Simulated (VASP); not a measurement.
PtSO: single point with LDA

System: PtSO, a slab with vacuum.

```xyz
3
Lattice="3.3194 0.0000 0.0000 -1.6597 2.8747 0.0000 0.0000 0.0000 29.1078" Properties=species:S:1:pos:R:3 pbc="T T T"
Pt    0.0000    0.0000    9.0788
O     0.0000    1.9165   10.0204
S     1.6597    0.9582    7.9008
```

```
Program             : VASP 6.6.1
Task                : single point
Functional          : LDA
Potentials or basis : VASP PAW LDA potentials, release 64 (Pt, O, S)
Cutoff              : 520 eV
k mesh              : 12 × 12 × 1
Occupations         : fermi-dirac, width 0.02 eV
Spin                : no spin polarisation
```

The largest force is 0.040 eV/Å and the band gap on the k mesh is 1.25 eV (least direct gap 1.60 eV).

Forces on the atoms (eV/Å):
```
Pt   0.000  0.000 -0.019
O    0.000  0.000  0.040
S    0.000  0.000 -0.021
```

Levels at points of the mesh, in eV from the valence-band top:
```tsv
k point	band 7	band 8	band 9	band 10	band 11	band 12	band 13	band 14	band 15	band 16
(0.00, 0.00, 0.00)	-3.17	-1.69	-1.16	-1.16	-0.34	3.45	3.45	4.66	5.86	6.23
(0.50, 0.00, 0.00)	-2.91	-2.52	-2.16	-1.83	-1.18	2.46	3.09	5.86	7.14	9.53
```

It took 96 s on 1 thread of AMD EPYC 9R45 96-Core Processor (Zen 5), with other jobs on the host, peak memory 0.35 GiB.

Caveat: spin-orbit coupling is left out, which moves the levels of the heavy elements.
